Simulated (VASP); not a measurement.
Write the native input for VASP 6.6.1 that does the following.

```
Task                   : single point
Functional             : PBE
Potentials or basis    : VASP PAW PBE potentials, release 64 (Zr_sv, Hf_pv, S)
Cutoff                 : 500 eV
k mesh                 : 4 × 4 × 4
Occupations            : gaussian, width 0.1 eV
Spin                   : collinear spin
Starting moments       : [1.0, 0.0, 0.0, 0.0, 0.0] μB
Dipole correction      : no
Further INCAR settings : ALGO = Normal; EDIFF = 1e-06; NBANDS = 32
```

The structure of HfZrS3 lies in POSCAR:

```
HfZrS3
1.0
    4.8366347600      0.0000000000      0.0000000000
    0.0000000000      4.8366347600      0.0000000000
    0.0000000000      0.0000000000      4.8366347600
Zr Hf S
1 1 3
Direct
    0.0000000000      0.0000000000      0.0000000000
    0.5000000000      0.5000000000      0.5000000000
    0.5000000000      0.0000000000      0.0000000000
    0.0000000000      0.5000000000      0.0000000000
    0.0000000000      0.0000000000      0.5000000000
```

The cell was generated, and may not be a known phase.

One way to write it, as run:

INCAR

```
PREC = Accurate
ENCUT = 500
EDIFF = 1E-6
ISMEAR = 0
SIGMA = 0.1
LREAL = F
LASPH = T
NELM = 200
ALGO = Normal
ISIF = 2
LWAVE = F
LCHARG = T
ISPIN = 2
MAGMOM = 1 0 0 0 0
LORBIT = 11
LMAXMIX = 4
GGA = PE
LELF = T
LVHAR = T
NBANDS = 32
GGA_COMPAT = F
```

KPOINTS

```
regular mesh
0
Gamma
  4 4 4
```

Potentials or basis: VASP PAW PBE potentials, release 64 (Zr_sv, Hf_pv, S).

Run with:

```console
$ cat potpaw_PBE.64/Zr_sv/POTCAR potpaw_PBE.64/Hf_pv/POTCAR potpaw_PBE.64/S/POTCAR > POTCAR
$ mpirun -np 1 vasp_std > vasp.out
```

It gave:

```
Pressure                                              : 1.2 GPa
Band gap on the k mesh                                : zero (filled and empty bands overlap)
Net moment                                            : 0.00 μB per cell
Valence electrons inside the program's atomic spheres : Zr 9.91; Hf 7.51; S 3.76
```

Caveat: spin-orbit coupling is left out, which moves the levels of the heavy elements.

Wall time 2.6 min on 1 thread of Intel(R) Xeon(R) Processor (Emerald Rapids), on a shared host, peak memory 0.27 GiB.
